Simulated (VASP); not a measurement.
**TiH: single point with PBE**

The system is TiH.

```
CELL_PARAMETERS angstrom
-1.74980 2.40969 2.75757
1.74980 -2.40969 2.75757
1.74980 2.40969 -2.75757
ATOMIC_POSITIONS crystal
Ti 0.31750 0.81750 0.50000
Ti 0.68250 0.18250 0.50000
H 0.00000 0.00000 0.00000
H 0.00000 0.50000 0.50000
```

```json
{
  "Program": "VASP 6.6.1",
  "Task": "single point",
  "Functional": "PBE",
  "Potentials or basis": "VASP PAW PBE potentials, release 64 (Ti_sv, H)",
  "Cutoff": "520 eV",
  "k mesh": "6 × 6 × 6",
  "Occupations": "gaussian, width 0.1 eV",
  "Spin": "no spin polarisation",
  "Dipole correction": "no",
  "Further INCAR settings": "ALGO = Normal; EDIFF = 1e-07; NBANDS = 21"
}
```

```yaml
Pressure: -4.1 GPa
Largest_force: 2.092 eV/Å
Band_gap_on_the_k_mesh: zero (band 13 reaches 6.38 eV, above the bottom of band 14 at 5.70 eV)
```

Forces on the atoms (eV/Å):
```
Ti   0.000  0.000 -2.092
Ti   0.000  0.000  2.092
H    0.000  0.000  0.000
H    0.000  0.000  0.000
```

Stress tensor (GPa, compression positive):
```
-6.40  0.00  0.00
 0.00 -3.36  0.00
 0.00  0.00 -2.62
```

Levels at points of the mesh, in eV from the Fermi level:
| k point | band 9 | band 10 | band 11 | band 12 | band 13 | band 14 | band 15 | band 16 | band 17 | band 18 |
| --- | --- | --- | --- | --- | --- | --- | --- | --- | --- | --- |
| (0.00, 0.00, 0.00) | -8.13 | -2.24 | -1.86 | -0.59 | -0.01 | 0.16 | 0.94 | 2.71 | 2.76 | 3.57 |
| (0.50, 0.00, 0.00) | -6.89 | -2.84 | -0.51 | -0.18 | 0.04 | 0.20 | 0.39 | 0.74 | 1.79 | 2.13 |
| (0.00, 0.50, 0.00) | -5.00 | -4.50 | -0.74 | -0.69 | -0.45 | 0.32 | 0.32 | 1.00 | 2.22 | 3.48 |
| (0.50, 0.50, 0.00) | -5.16 | -4.73 | -1.56 | -1.16 | -0.02 | 0.53 | 1.85 | 1.85 | 3.05 | 3.22 |
| (0.50, 0.50, 0.50) | -6.80 | -2.52 | -1.15 | 0.09 | 0.09 | 0.62 | 0.75 | 1.24 | 2.56 | 2.67 |

Run time: 34 s on 1 thread of AMD EPYC 7R13 Processor (Zen 3) (shared host), peak memory 0.16 GiB.

Caveat: the k points lie up to 0.37 Å⁻¹ apart; forces of over 1 eV/Å act on the atoms, so gaps and moduli don't describe the material at rest.
